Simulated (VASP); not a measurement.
Here is a VASP 6.6.1 calculation.

The input INCAR:

```
PREC     = Accurate       # precision mode
ENCUT    = 520            # plane-wave cutoff, eV
EDIFF    = 1E-6           # SCF threshold, eV
ISMEAR   = -1             # smearing method
SIGMA    = 0.05           # smearing width, eV
LREAL    = F              # projectors in reciprocal space
LASPH    = T              # aspherical terms in the spheres
NELM     = 80             # most SCF steps
ALGO     = Fast           # electronic algorithm
ISIF     = 2              # what is computed and relaxed
LWAVE    = F              # write WAVECAR
LCHARG   = F              # write CHGCAR
GGA      = PE             # functional
NBANDS   = 22             # bands
```

Contents of KPOINTS:

```
Automatic mesh
0
Gamma
  5 5 5
```

Contents of POSCAR:

```
BaMg7
1.0
    6.9428746415      0.0000000000      0.0000000000
   -3.4714373207      6.0127058148      0.0000000000
    0.0000000000      0.0000000000      5.3046350000
Ba Mg
1 7
Direct
   -0.0087380000     -0.0064980000      0.4957580000
    0.6626260000      0.3371800000      0.0007260000
    0.6477940000      0.8180300000     -0.0047230000
    0.1819120000      0.8170700000     -0.0001180000
    0.1855670000      0.3676740000      0.0087090000
    0.4917750000      0.9846470000      0.5084020000
    0.5028790000      0.5046230000      0.4981100000
    0.0114300000      0.5006700000      0.4954020000
```

Potentials or basis: VASP PAW PBE potentials, release 64 (Ba_sv, Mg).

Launch:

```sh
$ cat potpaw_PBE.64/Ba_sv/POTCAR potpaw_PBE.64/Mg/POTCAR > POTCAR
$ mpirun -np 1 vasp_std > vasp.out
```

(1) Estimate the pressure.

(2) Predict the largest force.

(3) What does it give for the band gap on the k mesh?

Answers

(1) 0.1 GPa.

(2) 0.399 eV/Å.

(3) zero (bands 12 and 13 overlap by 1.10 eV).

Caveat: the cell differs from its parent crystal (atoms moved at random); spin-orbit coupling is left out, which moves the levels of the heavy elements.

The PBE single point behind this (8 atoms in its input) took 3.4 min (wall time) on one MPI rank of Intel Xeon 6975P-C (Granite Rapids). The host was shared with other jobs.
